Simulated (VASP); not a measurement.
# AlNi3 (Fm-3m) in VASP: further runs

AlNi3 is run at these levels: PBE; tasks: single point.

Everything below comes from runs of VASP 6.6.1. Logs are shortened: lines on timing, memory, paths and dates and some standing lists are left out, and cuts for length are marked.

### Step 1. The cell of the first run

It takes space group Fm-3m (No. 225, cubic). The conventional cell has a = 5.309 Å, b = 5.309 Å, c = 5.309 Å, α = 90.00°, β = 90.00°, γ = 90.00°. Al (site symmetry m-3m) has 14 Ni at 2.30 to 2.65 Å within 3.0 Å. Ni (site symmetry -43m) has 4 Al at 2.30 Å and 10 Ni at 2.30 to 2.65 Å within 3.0 Å. Within 3.0 Å of Ni (site symmetry m-3m) lie 8 Ni at 2.30 Å and 6 Al at 2.65 Å.

### Step 2. Single point, PBE, collinear spin, ferromagnetic start (9.35 Å³/atom)

The input, INCAR:

```
PREC     = Accurate       # precision mode
ENCUT    = 520            # plane-wave cutoff, eV
EDIFF    = 1E-7           # SCF threshold, eV
ISMEAR   = 0              # smearing method
SIGMA    = 0.15           # smearing width, eV
LREAL    = False          # projectors in reciprocal space
LASPH    = True           # aspherical terms in the spheres
NELM     = 150            # most SCF steps
ALGO     = Normal         # electronic algorithm
ISIF     = 2              # what is computed and relaxed
LWAVE    = False          # write WAVECAR
LCHARG   = True           # write CHGCAR
ISPIN    = 2              # spin polarisation
MAGMOM   = 0 0.625 0.625 0.625 # initial moments
LORBIT   = 11             # projections on sites
NUPDOWN  = 1.875          # fixed moment
LMAXMIX  = 4              # l up to which the mixer works
GGA      = PE             # functional
LELF     = True           # ELF
LVHAR    = True         
NBANDS   = 28             # bands
```

The input, KPOINTS:

```
Automatic mesh
0
Gamma
  14 14 14
```

The input, POSCAR:

```
AlNi3
1.0
    0.0000000000      2.6543774807      2.6543774807
    2.6543774807      0.0000000000      2.6543774807
    2.6543774807      2.6543774807      0.0000000000
Al Ni
1 3
Direct
    0.5000000000      0.5000000000      0.5000000000
    0.2500000000      0.2500000000      0.2500000000
    0.0000000000      0.0000000000      0.0000000000
    0.7500000000      0.7500000000      0.7500000000
```

Potentials or basis: VASP PAW PBE potentials, release 64 (Al, Ni).

Started as:

```sh
cat potpaw_PBE.64/Al/POTCAR potpaw_PBE.64/Ni/POTCAR > POTCAR
mpirun -np 1 vasp_std > vasp.out
```

OUTCAR:

```text
PREC = Accurate
   ENCUT = 520
   EDIFF = 1E-7
   ISMEAR = 0
   LREAL = False
   LASPH = True
   NELM = 150
   ISIF = 2
   ISPIN = 2
   LORBIT = 11
   NUPDOWN = 1.875
   GGA = PE

 ion  position               nearest neighbor table
   1  0.500  0.500  0.500-   2 2.30   2 2.30   2 2.30   2 2.30   4 2.30   4 2.30   4 2.30   4 2.30
                             3 2.65   3 2.65   3 2.65   3 2.65   3 2.65   3 2.65
   2  0.250  0.250  0.250-   3 2.30   3 2.30   3 2.30   1 2.30   3 2.30   1 2.30   1 2.30   1 2.30
                             4 2.65   4 2.65   4 2.65   4 2.65   4 2.65   4 2.65
   3  0.000  0.000  0.000-   4 2.30   4 2.30   4 2.30   2 2.30   4 2.30   2 2.30   2 2.30   2 2.30
                             1 2.65   1 2.65   1 2.65   1 2.65   1 2.65   1 2.65
   4  0.750  0.750  0.750-   1 2.30   1 2.30   1 2.30   1 2.30   3 2.30   3 2.30   3 2.30   3 2.30
                             2 2.65   2 2.65   2 2.65   2 2.65   2 2.65   2 2.65

  LATTYP: Found a face centered cubic cell.
 ALAT       =     5.3087549614

  Lattice vectors:

 A1 = (   0.0000000000,   2.6543774807,   2.6543774807)
 A2 = (   2.6543774807,   0.0000000000,   2.6543774807)
 A3 = (   2.6543774807,   2.6543774807,   0.0000000000)

Analysis of symmetry for initial positions (statically):
=====================================================================
 Subroutine PRICEL returns:
 Original cell was already a primitive cell.

 Routine SETGRP: Setting up the symmetry group for a
 face centered cubic supercell.

 Subroutine GETGRP returns: Found 48 space group operations
 (whereof 48 operations were pure point group operations)
 out of a pool of 48 trial point group operations.

The static configuration has the point symmetry O_h .

Analysis of symmetry for dynamics (positions and initial velocities):
=====================================================================
 Subroutine PRICEL returns:
 Original cell was already a primitive cell.

 Routine SETGRP: Setting up the symmetry group for a
 face centered cubic supercell.

 Subroutine GETGRP returns: Found 48 space group operations
 (whereof 48 operations were pure point group operations)
 out of a pool of 48 trial point group operations.

The dynamic configuration has the point symmetry O_h .

Analysis of structural, dynamic, and magnetic symmetry:
=====================================================================
 Subroutine PRICEL returns:
 Original cell was already a primitive cell.

 Routine SETGRP: Setting up the symmetry group for a
 face centered cubic supercell.

 Subroutine GETGRP returns: Found 48 space group operations
 (whereof 48 operations were pure point group operations)
 out of a pool of 48 trial point group operations.

The overall configuration has the point symmetry O_h .

 Subroutine INISYM returns: Found 48 space group operations
 (whereof 48 operations are pure point group operations),
 and found     1 'primitive' translations

----------------------------------------------------------------------------------------

                                     Primitive cell

  volume of cell :      37.4040

  direct lattice vectors                    reciprocal lattice vectors
     0.000000000  2.654377481  2.654377481    -0.188368084  0.188368084  0.188368084
     2.654377481  0.000000000  2.654377481     0.188368084 -0.188368084  0.188368084
     2.654377481  2.654377481  0.000000000     0.188368084  0.188368084 -0.188368084

  length of vectors
     3.753856633  3.753856633  3.753856633     0.326263092  0.326263092  0.326263092

  position of ions in fractional coordinates (direct lattice)
     0.500000000  0.500000000  0.500000000
     0.250000000  0.250000000  0.250000000
     0.000000000  0.000000000  0.000000000
     0.750000000  0.750000000  0.750000000

  ion indices of the primitive-cell ions
   primitive index   ion index
                 1           1
                 2           2
                 3           3
                 4           4

----------------------------------------------------------------------------------------

 KPOINTS: Automatic mesh

Automatic generation of k-mesh.
 Grid dimensions read from file:
 generate k-points for:   14   14   14

 Generating k-lattice:

  Cartesian coordinates                     Fractional coordinates (reciprocal lattice)
    -0.013454863  0.013454863  0.013454863     0.071428571  0.000000000  0.000000000
     0.013454863 -0.013454863  0.013454863     0.000000000  0.071428571  0.000000000
     0.013454863  0.013454863 -0.013454863     0.000000000  0.000000000  0.071428571

  Length of vectors
     0.023304507  0.023304507  0.023304507

  Shift w.r.t. Gamma in fractional coordinates (k-lattice)
     0.000000000  0.000000000  0.000000000

 Subroutine IBZKPT returns following result:
 ===========================================

 Found    104 irreducible k-points:

 Following reciprocal coordinates:
            Coordinates               Weight
  0.000000  0.000000  0.000000      1.000000
  0.071429  0.000000  0.000000      8.000000
  0.142857  0.000000  0.000000      8.000000
  0.214286  0.000000  0.000000      8.000000
  0.285714  0.000000  0.000000      8.000000
  0.357143  0.000000  0.000000      8.000000
[... 16 lines left out ...]
  0.214286  0.142857  0.000000     24.000000
  0.285714  0.142857  0.000000     24.000000
 [... further k-points ...]
   k-points           NKPTS =    104   k-points in BZ     NKDIM =    104   number of bands    NBANDS=     28
   number of dos      NEDOS =    301   number of ions     NIONS =      4
   total plane-waves  NPLWV =  21952
   dimension x,y,z NGX =    28 NGY =   28 NGZ =   28
   dimension x,y,z NGXF=    56 NGYF=   56 NGZF=   56
   ions per type =               1   3
   NGX,Y,Z   is equivalent  to a cutoff of  12.40, 12.40, 12.40 a.u.
   NGXF,Y,Z  is equivalent  to a cutoff of  24.80, 24.80, 24.80 a.u.
 SYSTEM =  unknown system
   PREC   = accura    normal or accurate (medium, high low for compatibility)
   ISTART =      0    job   : 0-new  1-cont  2-samecut
   ICHARG =      2    charge: 1-file 2-atom 10-const
   ISPIN  =      2    spin polarized calculation?
   LNONCOLLINEAR =      F non collinear calculations
   LSORBIT =      F    spin-orbit coupling
   LASPH  =      T    aspherical Exc in radial PAW
   ENCUT  =  520.0 eV  38.22 Ry    6.18 a.u.   6.98  6.98  6.98*2*pi/ulx,y,z
   NELM   =    150;   NELMIN=  2; NELMDL= -5     # of ELM steps
   EDIFF  = 0.1E-06   stopping-criterion for ELM
   LREAL  =      F    real-space projection
   EDIFFG = 0.1E-05   stopping-criterion for IOM
   NSW    =      0    number of steps for IOM
   IBRION =     -1    ionic relax: 0-MD 1-quasi-New 2-CG
   NFREE  =      0    steps in history (QN), initial steepest desc. (CG)
   ISIF   =      2    stress and relaxation
   ISYM   =      2    0-nonsym 1-usesym 2-fastsym
   POTIM  = 0.5000    time-step for ionic-motion
   TEBEG  =    0.0;   TEEND  =   0.0 temperature during run
   PSTRESS=    0.0 pullay stress
   NELECT =      33.0000    total number of electrons
   NUPDOWN=       1.8750    fix difference up-down
   EMIN   =  10.00;   EMAX   =-10.00  energy-range for DOS
   EFERMI =   0.00;   METHOD = LEGACY
   ISMEAR =     0;   SIGMA  =   0.15  broadening in eV -4-tet -1-fermi 0-gaus
   EFERMI_NEDOS =   21; number of points for ismear=-14 and -15
   IALGO  =     38    algorithm
   IMIX   =      4    mixing-type and parameters
     AMIX     =   0.40;   BMIX     =  1.00
     AMIX_MAG =   1.60;   BMIX_MAG =  1.00
  volume/ion in A,a.u.               =       9.35        63.10
  Fermi-wavevector in a.u.,A,eV,Ry     =   1.570146  2.967146 33.543252  2.465359
  Thomas-Fermi vector in A             =   2.671923
   LORBIT       =     11    0 simple, 1 ext, 2 COOP (PROOUT), +10 PAW based schemes
   GGA     = PE    functional components
   LHFCALC =     F    Hartree Fock is set to
   AEXX    =    0.0000 exact exchange contribution
   IVDW    =     0    specifies the selected vdW correction
   LEPSILON=     F    determine dielectric tensor
   LRPA    =     F    only Hartree local field effects (RPA)
 spin polarized calculation
 Gauss-broadening in eV      SIGMA  =   0.15
  energy-cutoff  :      520.00
  volume of cell :       37.40
 maximum number of plane-waves:      1022
   NGX = 13   NGY = 13   NGZ = 13

 number of electron      32.9999978 magnetization       1.8749998

 Free energy of the ion-electron system (eV)
  ---------------------------------------------------
  ext. energy  EPLUGINS =         0.00000000
  ---------------------------------------------------
  free energy    TOTEN  =       -20.00635930 eV

  energy without entropy =      -19.94960686  energy(sigma->0) =      -19.97798308

 E-fermi :  12.1235     XC(G=0): -13.7291

 val. band max:       13.2565567379   @ k =   0.2857   0.0000   0.0000
 cond. band min:      12.1249368920   @ k =  -0.4286   0.5000   0.0714
 fundamental gap:     -1.1316198459
 Fermi energy:        13.2643600646

 spin component 1

 k-point     1 :       0.0000    0.0000    0.0000
  band No.  band energies     occupation
      1       0.9711      1.00000
      2       7.5233      1.00000
      3       7.5233      1.00000
      4       7.8898      1.00000
      5       7.8898      1.00000
      6       7.8898      1.00000
[... 20 lines left out ...]
     27      23.6014      0.00000
     28      25.3126      0.00000

 k-point     2 :       0.0714    0.0000    0.0000
  band No.  band energies     occupation
      1       1.0570      1.00000
      2       7.5143      1.00000
      3       7.5143      1.00000
      4       7.8507      1.00000
      5       7.9490      1.00000
      6       7.9490      1.00000
[... 674 lines left out ...]
 k-point    24 :       0.2857    0.1429    0.0000
  band No.  band energies     occupation
      1       2.1945      1.00000
      2       6.9879      1.00000
      3       7.8490      1.00000
      4       7.8520      1.00000
      5       8.3083      1.00000
      6       8.3204      1.00000
[... 20 lines left out ...]
     27      27.4853      0.00000
     28      28.4051      0.00000

 [... further k-points ...]

 spin component 2

 k-point     1 :       0.0000    0.0000    0.0000
  band No.  band energies     occupation
      1       1.1028      1.00000
      2       7.9433      1.00000
      3       7.9433      1.00000
      4       8.2612      1.00000
      5       8.2612      1.00000
      6       8.2612      1.00000
[... 20 lines left out ...]
     27      23.8286      0.00000
     28      25.5699      0.00000

 k-point     2 :       0.0714    0.0000    0.0000
  band No.  band energies     occupation
      1       1.1887      1.00000
      2       7.9262      1.00000
      3       7.9262      1.00000
      4       8.2196      1.00000
      5       8.3298      1.00000
      6       8.3298      1.00000
[... 674 lines left out ...]
 k-point    24 :       0.2857    0.1429    0.0000
  band No.  band energies     occupation
      1       2.3283      1.00000
      2       7.3178      1.00000
      3       8.2169      1.00000
      4       8.2591      1.00000
      5       8.7674      1.00000
      6       8.7772      1.00000
[... 20 lines left out ...]
     27      27.6939      0.00000
     28      28.6138      0.00000

 [... further k-points ...]

------------------------ aborting loop because EDIFF is reached ----------------------------------------

  FORCE on cell =-STRESS in cart. coord.  units (eV):
  Direction    XX          YY          ZZ          XY          YZ          ZX
  --------------------------------------------------------------------------------------
  -------------------------------------------------------------------------------------
  Total       14.0382306     14.0382306     14.0382306      0.0000000     -0.0000000     -0.0000000
  in kB      601.3189698    601.3189698    601.3189698      0.0000000     -0.0000000     -0.0000000
  external PRESSURE =     601.3189698 kB  Pullay stress =       0.0000000 kB

 VOLUME and BASIS-vectors are now :
 -----------------------------------------------------------------------------
  energy-cutoff  :      520.00
  volume of cell :       37.40
      direct lattice vectors                 reciprocal lattice vectors
     0.000000000  2.654377481  2.654377481    -0.188368084  0.188368084  0.188368084
     2.654377481  0.000000000  2.654377481     0.188368084 -0.188368084  0.188368084
     2.654377481  2.654377481  0.000000000     0.188368084  0.188368084 -0.188368084

 POSITION                                       TOTAL-FORCE (eV/Angst)
 -----------------------------------------------------------------------------------
      2.65438      2.65438      2.65438         0.000000     -0.000000      0.000000
      1.32719      1.32719      1.32719         0.000000      0.000000     -0.000000
      0.00000      0.00000      0.00000         0.000000     -0.000000      0.000000
      3.98157      3.98157      3.98157        -0.000000     -0.000000      0.000000
 -----------------------------------------------------------------------------------
    total drift:                                0.000000     -0.000000      0.000000

  FREE ENERGIE OF THE ION-ELECTRON SYSTEM (eV)
  ---------------------------------------------------
  free  energy   TOTEN  =       -20.0063593029 eV

  energy  without entropy=      -19.9496068597  energy(sigma->0) =      -19.97798308

 total charge

# of ion       s       p       d       tot
------------------------------------------
    1        0.434   0.509   0.000   0.943
    2        0.574   0.712   8.515   9.801
    3        0.576   0.706   8.452   9.734
    4        0.574   0.712   8.515   9.801
--------------------------------------------------
tot          2.158   2.640  25.482  30.280

 magnetization (x)

# of ion       s       p       d       tot
------------------------------------------
    1        0.003   0.025   0.000   0.028
    2        0.018   0.033   0.497   0.548
    3        0.008   0.031   0.637   0.676
    4        0.018   0.033   0.497   0.548
--------------------------------------------------
tot          0.047   0.122   1.632   1.801
```

Wall time 95 s (1 thread of Intel Xeon 6975P-C (Granite Rapids), shared host); peak memory 0.28 GiB.

What came out:

```
Free energy                                           : -20.0064 eV
Pressure                                              : 60.1 GPa
Net moment                                            : 1.87 μB per cell
Site moments                                          : Al +0.03; Ni +0.55, +0.68 (each value once) μB
Valence electrons inside the program's atomic spheres : Al 0.94; Ni 9.80, 9.73 (each value once)
```

Caveat: the cell stands under pressure; the total moment is fixed, so each spin has its own Fermi level and the state may be an excited one.

### Step 3. Single point, PBE, collinear spin, ferromagnetic start (10.04 Å³/atom)

This run uses another cell than the first one, of 10.04 Å³/atom.

The input, INCAR:

```
PREC = Accurate
ENCUT = 520
EDIFF = 1E-6
ISMEAR = 0
SIGMA = 0.15
LREAL = F
LASPH = T
NELM = 150
ALGO = Normal
ISIF = 2
LWAVE = F
LCHARG = F
ISPIN = 2
MAGMOM = 0 1 1 1
LORBIT = 11
NUPDOWN = 3.0
LMAXMIX = 4
GGA = PE
NBANDS = 28
```

The input, KPOINTS:

```
regular mesh
0
Gamma
  14 14 14
```

The input, POSCAR:

```
AlNi3
1.0
    0.0000000000      2.7175807497      2.7175807497
    2.7175807497      0.0000000000      2.7175807497
    2.7175807497      2.7175807497      0.0000000000
Al Ni
1 3
Direct
    0.5000000000      0.5000000000      0.5000000000
    0.2500000000      0.2500000000      0.2500000000
    0.0000000000      0.0000000000      0.0000000000
    0.7500000000      0.7500000000      0.7500000000
```

Potentials or basis: VASP PAW PBE potentials, release 64 (Al, Ni).

Started as:

```sh
cat potpaw_PBE.64/Al/POTCAR potpaw_PBE.64/Ni/POTCAR > POTCAR
mpirun -np 1 vasp_std > vasp.out
```

Wall time 1.9 min (1 thread of Intel Xeon 6975P-C (Granite Rapids), shared host); peak memory 0.3 GiB.

Results (log left out):

* Free energy: -20.0018 eV
* Pressure: 39.1 GPa
* Net moment: 3.00 μB per cell
* Site moments: Al +0.06; Ni +0.88, +1.00 (each value once) μB
* Valence electrons inside the program's atomic spheres: Al 0.90; Ni 9.62, 9.55 (each value once)

Caveat: the cell stands under pressure; the total moment is fixed, so each spin has its own Fermi level and the state may be an excited one.

### Step 4. Single point, PBE, collinear spin, ferromagnetic start (10.04 Å³/atom)

This run uses another cell than the first one, of 10.04 Å³/atom.

The input, INCAR:

```
PREC = Accurate
ENCUT = 520
EDIFF = 1E-6
ISMEAR = 0
SIGMA = 0.15
LREAL = False
LASPH = True
NELM = 150
ALGO = Normal
ISIF = 2
LWAVE = False
LCHARG = False
ISPIN = 2
MAGMOM = 0 0.25 0.25 0.25
LORBIT = 11
NUPDOWN = 0.75
LMAXMIX = 4
GGA = PE
NBANDS = 28
```

KPOINTS is that of step 3.

POSCAR is that of step 3.

Started as:

```sh
cat potpaw_PBE.64/Al/POTCAR potpaw_PBE.64/Ni/POTCAR > POTCAR
mpirun -np 1 vasp_std > vasp.out
```

It took 1.9 min on 1 thread of Intel Xeon 6975P-C (Granite Rapids), shared host; peak memory 0.3 GiB.

It converged, with:

```
Free energy                                           : -21.1728 eV
Pressure                                              : 31.3 GPa
Net moment                                            : 0.75 μB per cell
Site moments                                          : Al +0.01; Ni +0.21, +0.31 (each value once) μB
Valence electrons inside the program's atomic spheres : Al 0.88; Ni 9.64, 9.58 (each value once)
```

Caveat: the cell stands under pressure; the total moment is fixed, so each spin has its own Fermi level and the state may be an excited one.

(Continued in part 2 of 2.)
